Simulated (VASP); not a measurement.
# Nb2PdSe4 (P-3m1) in VASP: a series of runs

The runs below take Nb2PdSe4 through single point, with PBE.

All numbers are computed with VASP 6.6.1; they aren't measurements. Logs are shortened: lines on timing, memory, paths and dates and some standing lists are left out, and cuts for length are marked.

### 1 The cell of the first run

Symmetry: P-3m1, No. 164, trigonal system. The conventional cell has a = 3.549 Å, b = 3.549 Å, c = 13.880 Å, α = 90.00°, β = 90.00°, γ = 120.00°. Within 3.4 Å of Nb (site symmetry 3m) lie 6 Se at 2.61 to 2.64 Å and 1 Pd at 3.32 Å. Within 3.5 Å of Pd (site symmetry -3m) lie 6 Se at 2.67 Å and 2 Nb at 3.32 Å. Within 3.4 Å of Se (site symmetry 3m) lie 3 Nb at 2.61 Å and 3 Pd at 2.67 Å and 1 Se at 3.27 Å. Se (site symmetry 3m) has 3 Nb at 2.64 Å and 1 Se at 3.27 Å within 3.5 Å.

### 2 Single point, PBE

Contents of INCAR:

```
SYSTEM = Nb2PdSe4
  PREC = Accurate
  ENCUT = 520
  EDIFF = 1E-6
  ISMEAR = 0
  SIGMA = 0.15
  LREAL = .False.
  LASPH = .True.
  NELM = 100
  ALGO = Normal
  ISIF = 2
  LWAVE = .False.
  LCHARG = .False.
  GGA = PE
  NBANDS = 39
```

Contents of KPOINTS:

```
Automatic mesh
0
Gamma
  4 4 1
  0 0 0
```

Contents of POSCAR:

```
Nb2PdSe4
1.0
    3.5488008955      0.0000000000      0.0000000000
   -1.7744004477      3.0733517285      0.0000000000
    0.0000000000      0.0000000000     13.8796596486
Nb Pd Se
2 1 4
Direct
    0.0000000000      0.0000000000      0.2392087770
    0.0000000000      0.0000000000      0.7607912230
    0.0000000000      0.0000000000      0.0000000000
    0.3333333333      0.6666666667      0.1232631375
    0.3333333333      0.6666666667      0.3589484043
    0.6666666667      0.3333333333      0.6410515957
    0.6666666667      0.3333333333      0.8767368625
```

Potentials or basis: VASP PAW PBE potentials, release 64 (Nb_sv, Pd, Se).

Command:

```console
$ cat potpaw_PBE.64/Nb_sv/POTCAR potpaw_PBE.64/Pd/POTCAR potpaw_PBE.64/Se/POTCAR > POTCAR
$ mpirun -np 1 vasp_std > vasp.out
```

OUTCAR:

```text
SYSTEM = Nb2PdSe4
   PREC = Accurate
   ENCUT = 520
   EDIFF = 1E-6
   ISMEAR = 0
   LREAL = .False.
   LASPH = .True.
   NELM = 100
   ISIF = 2
   GGA = PE

 ion  position               nearest neighbor table
   1  0.000  0.000  0.239-   4 2.61   4 2.61   4 2.61   5 2.64   5 2.64   5 2.64
   2  0.000  0.000  0.761-   7 2.61   7 2.61   7 2.61   6 2.64   6 2.64   6 2.64
   3  0.000  0.000  0.000-   4 2.67   7 2.67   4 2.67   7 2.67   7 2.67   4 2.67
   4  0.333  0.667  0.123-   1 2.61   1 2.61   1 2.61   3 2.67   3 2.67   3 2.67
   5  0.333  0.667  0.359-   1 2.64   1 2.64   1 2.64
   6  0.667  0.333  0.641-   2 2.64   2 2.64   2 2.64
   7  0.667  0.333  0.877-   2 2.61   2 2.61   2 2.61   3 2.67   3 2.67   3 2.67

  LATTYP: Found a hexagonal cell.
 ALAT       =     3.5488008955
 C/A-ratio  =     3.9110843514

  Lattice vectors:

 A1 = (   3.5488008955,   0.0000000000,   0.0000000000)
 A2 = (  -1.7744004477,   3.0733517285,   0.0000000000)
 A3 = (   0.0000000000,   0.0000000000,  13.8796596486)

Analysis of symmetry for initial positions (statically):
=====================================================================
 Subroutine PRICEL returns:
 Original cell was already a primitive cell.

 Routine SETGRP: Setting up the symmetry group for a
 hexagonal supercell.

 Subroutine GETGRP returns: Found 12 space group operations
 (whereof 12 operations were pure point group operations)
 out of a pool of 24 trial point group operations.

The static configuration has the point symmetry D_3d.

Analysis of symmetry for dynamics (positions and initial velocities):
=====================================================================
 Subroutine PRICEL returns:
 Original cell was already a primitive cell.

 Routine SETGRP: Setting up the symmetry group for a
 hexagonal supercell.

 Subroutine GETGRP returns: Found 12 space group operations
 (whereof 12 operations were pure point group operations)
 out of a pool of 24 trial point group operations.

The dynamic configuration has the point symmetry D_3d.

 Subroutine INISYM returns: Found 12 space group operations
 (whereof 12 operations are pure point group operations),
 and found     1 'primitive' translations

----------------------------------------------------------------------------------------

                                     Primitive cell

  volume of cell :     151.3815

  direct lattice vectors                    reciprocal lattice vectors
     3.548800895  0.000000000  0.000000000     0.281785321  0.162688831  0.000000000
    -1.774400448  3.073351729  0.000000000     0.000000000  0.325377662  0.000000000
     0.000000000  0.000000000 13.879659649     0.000000000  0.000000000  0.072047876

  length of vectors
     3.548800895  3.548800895 13.879659649     0.325377662  0.325377662  0.072047876

  position of ions in fractional coordinates (direct lattice)
     0.000000000  0.000000000  0.239208777
     0.000000000  0.000000000  0.760791223
     0.000000000  0.000000000  0.000000000
     0.333333333  0.666666667  0.123263137
     0.333333333  0.666666667  0.358948404
     0.666666667  0.333333333  0.641051596
     0.666666667  0.333333333  0.876736863

  ion indices of the primitive-cell ions
   primitive index   ion index
                 1           1
                 2           2
                 3           3
                 4           4
                 5           5
                 6           6
                 7           7

----------------------------------------------------------------------------------------

 KPOINTS: Automatic mesh

Automatic generation of k-mesh.
 Grid dimensions read from file:
 generate k-points for:    4    4    1

 Generating k-lattice:

  Cartesian coordinates                     Fractional coordinates (reciprocal lattice)
     0.070446330  0.040672208  0.000000000     0.250000000  0.000000000  0.000000000
     0.000000000  0.081344416  0.000000000     0.000000000  0.250000000  0.000000000
     0.000000000  0.000000000  0.072047876     0.000000000  0.000000000  1.000000000

  Length of vectors
     0.081344416  0.081344416  0.072047876

  Shift w.r.t. Gamma in fractional coordinates (k-lattice)
     0.000000000  0.000000000  0.000000000

 Subroutine IBZKPT returns following result:
 ===========================================

 Found      4 irreducible k-points:

 Following reciprocal coordinates:
            Coordinates               Weight
  0.000000  0.000000  0.000000      1.000000
  0.250000  0.000000  0.000000      6.000000
  0.500000  0.000000  0.000000      3.000000
  0.250000  0.250000  0.000000      6.000000
   k-points           NKPTS =      4   k-points in BZ     NKDIM =      4   number of bands    NBANDS=     39
   number of dos      NEDOS =    301   number of ions     NIONS =      7
   total plane-waves  NPLWV =  84672
   dimension x,y,z NGX =    28 NGY =   28 NGZ =  108
   dimension x,y,z NGXF=    56 NGYF=   56 NGZF=  216
   ions per type =               2   1   4
   NGX,Y,Z   is equivalent  to a cutoff of  13.12, 13.12, 12.94 a.u.
   NGXF,Y,Z  is equivalent  to a cutoff of  26.23, 26.23, 25.87 a.u.
 SYSTEM =  Nb2PdSe4
   PREC   = accura    normal or accurate (medium, high low for compatibility)
   ISTART =      0    job   : 0-new  1-cont  2-samecut
   ICHARG =      2    charge: 1-file 2-atom 10-const
   ISPIN  =      1    spin polarized calculation?
   LNONCOLLINEAR =      F non collinear calculations
   LSORBIT =      F    spin-orbit coupling
   LASPH  =      T    aspherical Exc in radial PAW
   ENCUT  =  520.0 eV  38.22 Ry    6.18 a.u.   6.60  6.60 25.81*2*pi/ulx,y,z
   NELM   =    100;   NELMIN=  2; NELMDL= -5     # of ELM steps
   EDIFF  = 0.1E-05   stopping-criterion for ELM
   LREAL  =      F    real-space projection
   EDIFFG = 0.1E-04   stopping-criterion for IOM
   NSW    =      0    number of steps for IOM
   IBRION =     -1    ionic relax: 0-MD 1-quasi-New 2-CG
   NFREE  =      0    steps in history (QN), initial steepest desc. (CG)
   ISIF   =      2    stress and relaxation
   ISYM   =      2    0-nonsym 1-usesym 2-fastsym
   POTIM  = 0.5000    time-step for ionic-motion
   TEBEG  =    0.0;   TEEND  =   0.0 temperature during run
   PSTRESS=    0.0 pullay stress
   NELECT =      60.0000    total number of electrons
   NUPDOWN=      -1.0000    fix difference up-down
   EMIN   =  10.00;   EMAX   =-10.00  energy-range for DOS
   EFERMI =   0.00;   METHOD = LEGACY
   ISMEAR =     0;   SIGMA  =   0.15  broadening in eV -4-tet -1-fermi 0-gaus
   EFERMI_NEDOS =   21; number of points for ismear=-14 and -15
   IALGO  =     38    algorithm
   IMIX   =      4    mixing-type and parameters
     AMIX     =   0.40;   BMIX     =  1.00
     AMIX_MAG =   1.60;   BMIX_MAG =  1.00
  volume/ion in A,a.u.               =      21.63       145.94
  Fermi-wavevector in a.u.,A,eV,Ry     =   1.202544  2.272479 19.675552  1.446112
  Thomas-Fermi vector in A             =   2.338322
   LORBIT       =      0    0 simple, 1 ext, 2 COOP (PROOUT), +10 PAW based schemes
   GGA     = PE    functional components
   LHFCALC =     F    Hartree Fock is set to
   AEXX    =    0.0000 exact exchange contribution
   IVDW    =     0    specifies the selected vdW correction
   LEPSILON=     F    determine dielectric tensor
   LRPA    =     F    only Hartree local field effects (RPA)
 non-spin polarized calculation
 Gauss-broadening in eV      SIGMA  =   0.15
  energy-cutoff  :      520.00
  volume of cell :      151.38
 maximum number of plane-waves:      4107
 NGX is ok and might be reduce to    28
   NGX = 13   NGY = 13   NGZ = 51

 number of electron      60.0000000 magnetization

 Free energy of the ion-electron system (eV)
  ---------------------------------------------------
  ext. energy  EPLUGINS =         0.00000000
  ---------------------------------------------------
  free energy    TOTEN  =       -44.47780375 eV

  energy without entropy =      -44.42091373  energy(sigma->0) =      -44.44935874

 E-fermi :   5.9920     XC(G=0): -10.2975

 val. band max:        5.8819180945   @ k =   0.2500   0.2500   0.0000
 cond. band min:       6.0296824469   @ k =   0.2500   0.2500   0.0000
 fundamental gap:      0.1477643524
 Fermi energy:         5.9919737877

 k-point     1 :       0.0000    0.0000    0.0000
  band No.  band energies     occupation
      1     -49.2246      2.00000
      2     -49.2246      2.00000
      3     -25.3662      2.00000
      4     -25.3658      2.00000
      5     -25.1933      2.00000
      6     -25.1933      2.00000
[... 31 lines left out ...]
     38       8.9456      0.00000
     39       8.9470      0.00000

 k-point     2 :       0.2500    0.0000    0.0000
  band No.  band energies     occupation
      1     -49.2168      2.00000
      2     -49.2168      2.00000
      3     -25.3434      2.00000
      4     -25.3431      2.00000
      5     -25.2957      2.00000
      6     -25.2957      2.00000
[... 31 lines left out ...]
     38       9.2276      0.00000
     39       9.4631      0.00000

 k-point     3 :       0.5000    0.0000    0.0000
  band No.  band energies     occupation
      1     -49.2090      2.00000
      2     -49.2090      2.00000
      3     -25.3961      2.00000
      4     -25.3961      2.00000
      5     -25.3201      2.00000
      6     -25.3199      2.00000
[... 31 lines left out ...]
     38       9.4740      0.00000
     39      10.2361      0.00000

 k-point     4 :       0.2500    0.2500    0.0000
  band No.  band energies     occupation
      1     -49.2090      2.00000
      2     -49.2090      2.00000
      3     -25.3597      2.00000
      4     -25.3596      2.00000
      5     -25.3201      2.00000
      6     -25.3199      2.00000
[... 31 lines left out ...]
     38       9.7520      0.00000
     39       9.8412      0.00000

------------------------ aborting loop because EDIFF is reached ----------------------------------------

  FORCE on cell =-STRESS in cart. coord.  units (eV):
  Direction    XX          YY          ZZ          XY          YZ          ZX
  --------------------------------------------------------------------------------------
  -------------------------------------------------------------------------------------
  Total        0.1065070      0.1065070     -0.1586852      0.0000000      0.0000000      0.0000000
  in kB        1.1272389      1.1272389     -1.6794777      0.0000000      0.0000000      0.0000000
  external PRESSURE =       0.1916667 kB  Pullay stress =       0.0000000 kB

 VOLUME and BASIS-vectors are now :
 -----------------------------------------------------------------------------
  energy-cutoff  :      520.00
  volume of cell :      151.38
      direct lattice vectors                 reciprocal lattice vectors
     3.548800895  0.000000000  0.000000000     0.281785321  0.162688831  0.000000000
    -1.774400448  3.073351729  0.000000000     0.000000000  0.325377662  0.000000000
     0.000000000  0.000000000 13.879659649     0.000000000  0.000000000  0.072047876

 POSITION                                       TOTAL-FORCE (eV/Angst)
 -----------------------------------------------------------------------------------
      0.00000      0.00000      3.32014        -0.000000     -0.000000     -0.025212
      0.00000      0.00000     10.55952         0.000000     -0.000000      0.025212
      0.00000      0.00000      0.00000        -0.000000     -0.000000      0.000000
     -0.00000      2.04890      1.71085        -0.000000      0.000000     -0.012009
     -0.00000      2.04890      4.98208        -0.000000     -0.000000     -0.018138
      1.77440      1.02445      8.89758         0.000000     -0.000000      0.018138
      1.77440      1.02445     12.16881        -0.000000     -0.000000      0.012009
 -----------------------------------------------------------------------------------
    total drift:                               -0.000000      0.000000      0.000000

  FREE ENERGIE OF THE ION-ELECTRON SYSTEM (eV)
  ---------------------------------------------------
  free  energy   TOTEN  =       -44.4778037483 eV

  energy  without entropy=      -44.4209137341  energy(sigma->0) =      -44.44935874
```

It took 36 s on 1 thread of Intel Xeon Platinum 8375C at 2.90GHz (Ice Lake), shared host; peak memory 0.26 GiB.

Results:

```yaml
Free_energy: -44.4778 eV
Pressure: 0.0 GPa
Largest_force: 0.025 eV/Å
Band_gap_on_the_k_mesh: zero (band 30 reaches 6.48 eV, above the bottom of band 31 at 6.03 eV)
```

Forces on the atoms (eV/Å):
```
Nb   0.000  0.000 -0.025
Nb   0.000  0.000  0.025
Pd   0.000  0.000  0.000
Se   0.000  0.000 -0.012
Se   0.000  0.000 -0.018
Se   0.000  0.000  0.018
Se   0.000  0.000  0.012
```

Caveat: the k points lie up to 0.51 Å⁻¹ apart; this functional lacks dispersion, which binds the layers, so the pressure and a relaxed spacing across them are unreliable.

[end of part 1 of 2]
